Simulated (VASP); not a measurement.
# As3Se2 (P4/mmm) in VASP: single point with PBE

Aim: the single point of As3Se2 with PBE.

All numbers are computed with VASP 6.6.1; they aren't measurements. Logs are shortened: lines on timing, memory, paths and dates and some standing lists are left out, and cuts for length are marked.

**1. The cell of the first run**

Symmetry: P4/mmm, No. 123, tetragonal system. Conventional cell: a = 3.481 Å, b = 3.481 Å, c = 18.957 Å, α = 90.00°, β = 90.00°, γ = 90.00°. As (site symmetry 4mm) has 5 As at 2.50 to 2.76 Å within 3.3 Å. Within 3.6 Å of As (site symmetry 4mm) lie 8 Se at 2.70 to 3.58 Å and 4 As at 3.48 Å. As (site symmetry 4/mmm) has 8 Se at 2.91 Å and 4 As at 3.48 Å within 3.8 Å. Within 3.6 Å of As (site symmetry 4/mmm) lie 12 As at 2.76 to 3.48 Å. Se (site symmetry 4mm) has 8 As at 2.70 to 3.85 Å and 5 Se at 3.48 to 3.72 Å within 3.9 Å. Within 3.8 Å of Se (site symmetry 4mm) lie 8 As at 2.91 to 3.58 Å and 6 Se at 3.11 to 3.72 Å.

The cell was generated, and may not be a known phase.

**2. Single point, PBE**

Contents of INCAR:

```
ALGO = Normal
EDIFF = 1E-6
ENCUT = 500
GGA = PE
GGA_COMPAT = F
ISIF = 2
ISMEAR = 0
LASPH = T
LCHARG = F
LREAL = F
LWAVE = F
NBANDS = 38
NELM = 120
PREC = Accurate
SIGMA = 0.2
```

Contents of KPOINTS:

```
k-points
0
Gamma
  4 4 1
```

Contents of POSCAR:

```
As3Se2
1.0
    3.4813903891      0.0000000000      0.0000000000
    0.0000000000      3.4813903891      0.0000000000
    0.0000000000      0.0000000000     18.9571002206
As Se
6 4
Direct
    0.0000000000      0.0000000000      0.9340717689
    0.0000000000      0.0000000000      0.0659282311
    0.0000000000      0.0000000000      0.2806436450
    0.0000000000      0.0000000000      0.5000000000
    0.0000000000      0.0000000000      0.7193563550
    0.5000000000      0.5000000000      0.0000000000
    0.5000000000      0.5000000000      0.2217804791
    0.5000000000      0.5000000000      0.4179344095
    0.5000000000      0.5000000000      0.5820655905
    0.5000000000      0.5000000000      0.7782195209
```

Potentials or basis: VASP PAW PBE potentials, release 64 (As, Se).

Command:

```console
$ cat potpaw_PBE.64/As/POTCAR potpaw_PBE.64/Se/POTCAR > POTCAR
$ mpirun -np 1 vasp_std > vasp.out
```

OUTCAR:

```text
EDIFF = 1E-6
   ENCUT = 500
   GGA = PE
   ISIF = 2
   ISMEAR = 0
   LASPH = T
   LREAL = F
   NELM = 120
   PREC = Accurate

 ion  position               nearest neighbor table
   1  0.000  0.000  0.934-   2 2.50   6 2.76   6 2.76   6 2.76   6 2.76
   2  0.000  0.000  0.066-   1 2.50   6 2.76   6 2.76   6 2.76   6 2.76
   3  0.000  0.000  0.281-   7 2.70   7 2.70   7 2.70   7 2.70
   4  0.000  0.000  0.500-
   5  0.000  0.000  0.719-  10 2.70  10 2.70  10 2.70  10 2.70
   6  0.500  0.500  0.000-   1 2.76   2 2.76   1 2.76   2 2.76   1 2.76   2 2.76   1 2.76   2 2.76

   7  0.500  0.500  0.222-   3 2.70   3 2.70   3 2.70   3 2.70
   8  0.500  0.500  0.418-
   9  0.500  0.500  0.582-
  10  0.500  0.500  0.778-   5 2.70   5 2.70   5 2.70   5 2.70

  LATTYP: Found a simple tetragonal cell.
 ALAT       =     3.4813903891
 C/A-ratio  =     5.4452670060

  Lattice vectors:

 A1 = (   3.4813903891,   0.0000000000,   0.0000000000)
 A2 = (   0.0000000000,   3.4813903891,   0.0000000000)
 A3 = (   0.0000000000,   0.0000000000,  18.9571002206)

Analysis of symmetry for initial positions (statically):
=====================================================================
 Subroutine PRICEL returns:
 Original cell was already a primitive cell.

 Routine SETGRP: Setting up the symmetry group for a
 simple tetragonal supercell.

 Subroutine GETGRP returns: Found 16 space group operations
 (whereof 16 operations were pure point group operations)
 out of a pool of 16 trial point group operations.

The static configuration has the point symmetry D_4h.

Analysis of symmetry for dynamics (positions and initial velocities):
=====================================================================
 Subroutine PRICEL returns:
 Original cell was already a primitive cell.

 Routine SETGRP: Setting up the symmetry group for a
 simple tetragonal supercell.

 Subroutine GETGRP returns: Found 16 space group operations
 (whereof 16 operations were pure point group operations)
 out of a pool of 16 trial point group operations.

The dynamic configuration has the point symmetry D_4h.

 Subroutine INISYM returns: Found 16 space group operations
 (whereof 16 operations are pure point group operations),
 and found     1 'primitive' translations

----------------------------------------------------------------------------------------

                                     Primitive cell

  volume of cell :     229.7616

  direct lattice vectors                    reciprocal lattice vectors
     3.481390389  0.000000000  0.000000000     0.287241558  0.000000000  0.000000000
     0.000000000  3.481390389  0.000000000     0.000000000  0.287241558  0.000000000
     0.000000000  0.000000000 18.957100221     0.000000000  0.000000000  0.052750684

  length of vectors
     3.481390389  3.481390389 18.957100221     0.287241558  0.287241558  0.052750684

  position of ions in fractional coordinates (direct lattice)
     0.000000000  0.000000000  0.934071769
     0.000000000  0.000000000  0.065928231
     0.000000000  0.000000000  0.280643645
     0.000000000  0.000000000  0.500000000
     0.000000000  0.000000000  0.719356355
     0.500000000  0.500000000  0.000000000
     0.500000000  0.500000000  0.221780479
     0.500000000  0.500000000  0.417934409
     0.500000000  0.500000000  0.582065591
     0.500000000  0.500000000  0.778219521

  ion indices of the primitive-cell ions
   primitive index   ion index
                 1           1
                 2           2
                 3           3
                 4           4
                 5           5
                 6           6
                 7           7
                 8           8
                 9           9
                10          10

----------------------------------------------------------------------------------------

 KPOINTS: k-points

Automatic generation of k-mesh.
 Grid dimensions read from file:
 generate k-points for:    4    4    1

 Generating k-lattice:

  Cartesian coordinates                     Fractional coordinates (reciprocal lattice)
     0.071810390  0.000000000  0.000000000     0.250000000  0.000000000  0.000000000
     0.000000000  0.071810390  0.000000000     0.000000000  0.250000000  0.000000000
     0.000000000  0.000000000  0.052750684     0.000000000  0.000000000  1.000000000

  Length of vectors
     0.071810390  0.071810390  0.052750684

  Shift w.r.t. Gamma in fractional coordinates (k-lattice)
     0.000000000  0.000000000  0.000000000

 Subroutine IBZKPT returns following result:
 ===========================================

 Found      6 irreducible k-points:

 Following reciprocal coordinates:
            Coordinates               Weight
  0.000000  0.000000  0.000000      1.000000
  0.250000  0.000000  0.000000      4.000000
  0.500000  0.000000  0.000000      2.000000
  0.250000  0.250000  0.000000      4.000000
  0.500000  0.250000  0.000000      4.000000
  0.500000  0.500000  0.000000      1.000000
   k-points           NKPTS =      6   k-points in BZ     NKDIM =      6   number of bands    NBANDS=     38
   number of dos      NEDOS =    301   number of ions     NIONS =     10
   total plane-waves  NPLWV = 109760
   dimension x,y,z NGX =    28 NGY =   28 NGZ =  140
   dimension x,y,z NGXF=    56 NGYF=   56 NGZF=  280
   ions per type =               6   4
   NGX,Y,Z   is equivalent  to a cutoff of  13.37, 13.37, 12.28 a.u.
   NGXF,Y,Z  is equivalent  to a cutoff of  26.74, 26.74, 24.55 a.u.
 SYSTEM =  unknown system
   PREC   = accura    normal or accurate (medium, high low for compatibility)
   ISTART =      0    job   : 0-new  1-cont  2-samecut
   ICHARG =      2    charge: 1-file 2-atom 10-const
   ISPIN  =      1    spin polarized calculation?
   LNONCOLLINEAR =      F non collinear calculations
   LSORBIT =      F    spin-orbit coupling
   LASPH  =      T    aspherical Exc in radial PAW
   ENCUT  =  500.0 eV  36.75 Ry    6.06 a.u.   6.35  6.35 34.56*2*pi/ulx,y,z
   NELM   =    120;   NELMIN=  2; NELMDL= -5     # of ELM steps
   EDIFF  = 0.1E-05   stopping-criterion for ELM
   LREAL  =      F    real-space projection
   EDIFFG = 0.1E-04   stopping-criterion for IOM
   NSW    =      0    number of steps for IOM
   IBRION =     -1    ionic relax: 0-MD 1-quasi-New 2-CG
   NFREE  =      0    steps in history (QN), initial steepest desc. (CG)
   ISIF   =      2    stress and relaxation
   ISYM   =      2    0-nonsym 1-usesym 2-fastsym
   POTIM  = 0.5000    time-step for ionic-motion
   TEBEG  =    0.0;   TEEND  =   0.0 temperature during run
   PSTRESS=    0.0 pullay stress
   NELECT =      54.0000    total number of electrons
   NUPDOWN=      -1.0000    fix difference up-down
   EMIN   =  10.00;   EMAX   =-10.00  energy-range for DOS
   EFERMI =   0.00;   METHOD = LEGACY
   ISMEAR =     0;   SIGMA  =   0.20  broadening in eV -4-tet -1-fermi 0-gaus
   EFERMI_NEDOS =   21; number of points for ismear=-14 and -15
   IALGO  =     38    algorithm
   IMIX   =      4    mixing-type and parameters
     AMIX     =   0.40;   BMIX     =  1.00
     AMIX_MAG =   1.60;   BMIX_MAG =  1.00
  volume/ion in A,a.u.               =      22.98       155.05
  Fermi-wavevector in a.u.,A,eV,Ry     =   1.010292  1.909175 13.887333  1.020690
  Thomas-Fermi vector in A             =   2.143272
   LORBIT       =      0    0 simple, 1 ext, 2 COOP (PROOUT), +10 PAW based schemes
   GGA     = PE    functional components
   LHFCALC =     F    Hartree Fock is set to
   AEXX    =    0.0000 exact exchange contribution
   IVDW    =     0    specifies the selected vdW correction
   LEPSILON=     F    determine dielectric tensor
   LRPA    =     F    only Hartree local field effects (RPA)
 non-spin polarized calculation
 Gauss-broadening in eV      SIGMA  =   0.20
  energy-cutoff  :      500.00
  volume of cell :      229.76
 maximum number of plane-waves:      5863
 NGX is ok and might be reduce to    28

 number of electron      53.9999994 magnetization

 Free energy of the ion-electron system (eV)
  ---------------------------------------------------
  ext. energy  EPLUGINS =         0.00000000
  ---------------------------------------------------
  free energy    TOTEN  =       -38.94198125 eV

  energy without entropy =      -38.81861084  energy(sigma->0) =      -38.88029604

 E-fermi :   4.4567     XC(G=0):  -9.7557

 val. band max:        4.4394719880   @ k =   0.2500   0.0000   0.0000
 cond. band min:       4.5779594603   @ k =   0.2500   0.0000   0.0000
 fundamental gap:      0.1384874724
 Fermi energy:         4.4567362260

 k-point     1 :       0.0000    0.0000    0.0000
  band No.  band energies     occupation
      1     -10.8718      2.00000
      2     -10.8110      2.00000
      3     -10.5800      2.00000
      4     -10.4012      2.00000
      5      -8.5780      2.00000
      6      -6.0666      2.00000
[... 30 lines left out ...]
     37       8.0681      0.00000
     38       8.1771      0.00000

 k-point     2 :       0.2500    0.0000    0.0000
  band No.  band energies     occupation
      1     -10.2469      2.00000
      2     -10.1956      2.00000
      3      -9.8812      2.00000
      4      -9.7946      2.00000
      5      -8.2161      2.00000
      6      -5.7124      2.00000
[... 30 lines left out ...]
     37       7.4923      0.00000
     38       7.5707      0.00000

 k-point     3 :       0.5000    0.0000    0.0000
  band No.  band energies     occupation
      1      -9.0831      2.00000
      2      -9.0588      2.00000
      3      -8.7215      2.00000
      4      -8.1635      2.00000
      5      -7.7676      2.00000
      6      -7.2681      2.00000
[... 30 lines left out ...]
     37       6.9207      0.00000
     38       6.9775      0.00000

 k-point     4 :       0.2500    0.2500    0.0000
  band No.  band energies     occupation
      1      -9.6670      2.00000
      2      -9.6237      2.00000
      3      -9.2716      2.00000
      4      -9.1642      2.00000
      5      -7.8844      2.00000
      6      -5.7735      2.00000
[... 30 lines left out ...]
     37       7.2415      0.00000
     38       7.2432      0.00000

 k-point     5 :       0.5000    0.2500    0.0000
  band No.  band energies     occupation
      1      -8.6804      2.00000
      2      -8.6587      2.00000
      3      -8.3454      2.00000
      4      -7.6131      2.00000
      5      -7.4837      2.00000
      6      -6.6554      2.00000
[... 30 lines left out ...]
     37       6.9704      0.00000
     38       7.2489      0.00000

 k-point     6 :       0.5000    0.5000    0.0000
  band No.  band energies     occupation
      1      -8.1670      2.00000
      2      -8.1496      2.00000
      3      -7.8766      2.00000
      4      -7.1537      2.00000
      5      -6.8042      2.00000
      6      -5.7399      2.00000
[... 30 lines left out ...]
     37       6.4504      0.00000
     38       7.9681      0.00000

------------------------ aborting loop because EDIFF is reached ----------------------------------------

  FORCE on cell =-STRESS in cart. coord.  units (eV):
  Direction    XX          YY          ZZ          XY          YZ          ZX
  --------------------------------------------------------------------------------------
  -------------------------------------------------------------------------------------
  Total        0.2942237      0.2942237      0.2766099      0.0000000      0.0000000     -0.0000000
  in kB        2.0516858      2.0516858      1.9288613      0.0000000      0.0000000     -0.0000000
  external PRESSURE =       2.0107443 kB  Pullay stress =       0.0000000 kB

 VOLUME and BASIS-vectors are now :
 -----------------------------------------------------------------------------
  energy-cutoff  :      500.00
  volume of cell :      229.76
      direct lattice vectors                 reciprocal lattice vectors
     3.481390389  0.000000000  0.000000000     0.287241558  0.000000000  0.000000000
     0.000000000  3.481390389  0.000000000     0.000000000  0.287241558  0.000000000
     0.000000000  0.000000000 18.957100221     0.000000000  0.000000000  0.052750684

 POSITION                                       TOTAL-FORCE (eV/Angst)
 -----------------------------------------------------------------------------------
      0.00000      0.00000     17.70729        -0.000000     -0.000000     -0.053660
      0.00000      0.00000      1.24981        -0.000000     -0.000000      0.053660
      0.00000      0.00000      5.32019         0.000000     -0.000000     -0.018973
      0.00000      0.00000      9.47855        -0.000000     -0.000000      0.000000
      0.00000      0.00000     13.63691        -0.000000     -0.000000      0.018973
      1.74070      1.74070      0.00000        -0.000000     -0.000000      0.000000
      1.74070      1.74070      4.20431        -0.000000     -0.000000      0.046083
      1.74070      1.74070      7.92282         0.000000      0.000000      0.013307
      1.74070      1.74070     11.03428        -0.000000      0.000000     -0.013307
      1.74070      1.74070     14.75279        -0.000000     -0.000000     -0.046083
 -----------------------------------------------------------------------------------
    total drift:                                0.000000      0.000000      0.000000

  FREE ENERGIE OF THE ION-ELECTRON SYSTEM (eV)
  ---------------------------------------------------
  free  energy   TOTEN  =       -38.9419812486 eV

  energy  without entropy=      -38.8186108357  energy(sigma->0) =      -38.88029604
```

Run time: 1.9 min. Hardware: 1 thread of Intel Xeon 8481C, shared host; peak memory 0.32 GiB.

Results:

```
Free energy            : -38.9420 eV
Pressure               : 0.2 GPa
Largest force          : 0.054 eV/Å
Band gap on the k mesh : zero (bands 27 and 28 overlap by 1.43 eV)
```

Forces in eV/Å, atoms in the order of the input:
```
As   0.000  0.000 -0.054
As   0.000  0.000  0.054
As   0.000  0.000 -0.019
As   0.000  0.000  0.000
As   0.000  0.000  0.019
As   0.000  0.000  0.000
Se   0.000  0.000  0.046
Se   0.000  0.000  0.013
Se   0.000  0.000 -0.013
Se   0.000  0.000 -0.046
```

Caveat: the k points lie up to 0.45 Å⁻¹ apart, too coarse for converged energies and pressures of a metal; this functional lacks dispersion, which binds layers or chains, so the pressure and a relaxed spacing across them are unreliable.

The gap in the log of VASP goes by the Fermi energy; the results here count the filled bands.